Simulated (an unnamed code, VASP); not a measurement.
**H7C3ClO: VASP beside the unnamed code**

```xyz
12
Lattice="15.1894 0.0000 0.0000 0.0000 15.6894 0.0000 0.0000 0.0000 16.1894" Properties=species:S:1:pos:R:3 pbc="T T T"
O     8.6235    9.8220    8.9669
C     8.4586    8.6957    8.0904
C     7.2262    7.8380    8.4447
C     7.1269    6.5968    7.5563
Cl    5.6582    5.6014    7.9426
H     7.8555   10.4050    8.8520
H     9.3808    8.1069    8.2066
H     8.4074    9.0244    7.0349
H     6.3112    8.4414    8.3291
H     7.2884    7.5386    9.5011
H     7.0427    6.8566    6.4934
H     7.9873    5.9293    7.6906
```

Alike in both runs: functional RPBE; k mesh 1 × 1 × 1; occupations gaussian, width 0.005 eV; no spin polarisation.

The unnamed code relaxed the structure, and its values are those at the end. VASP's run is a single point on that final structure, the one shown.

|  | VASP | unnamed code |
| --- | --- | --- |
| version | VASP 6.6.1 | unnamed code |
| potentials or method | VASP PAW PBE potentials, release 64 (O, C, Cl, H) | scalar-relativistic, plane waves, PAW |
| plane-wave cutoff (eV) | 520 | 420 |
| valence electrons in the cell | 32 | 32 |

```tsv
	VASP	unnamed code	unnamed code less VASP
rms of the force components (eV/Å)	0.040	0.006	-0.0337
```

VASP's potentials were made for PBE, not for RPBE.

Time and hardware:

|  | VASP | unnamed code |
| --- | --- | --- |
| wall time | not given | 5.8 s |
| run on | 1 core | 2 threads |
| processor | Intel Xeon 8481C | AMD EPYC 7R13 (Zen 3) |
| GPUs | none | 1 NVIDIA H100 GPU |
| launch command | `mpirun -np 1 vasp_gam > vasp.out` | not recorded |

Each time is that of a single run on a shared host, so it is rough. The unnamed code's time covers its whole relaxation, of 4 steps. The unnamed code was a development build.
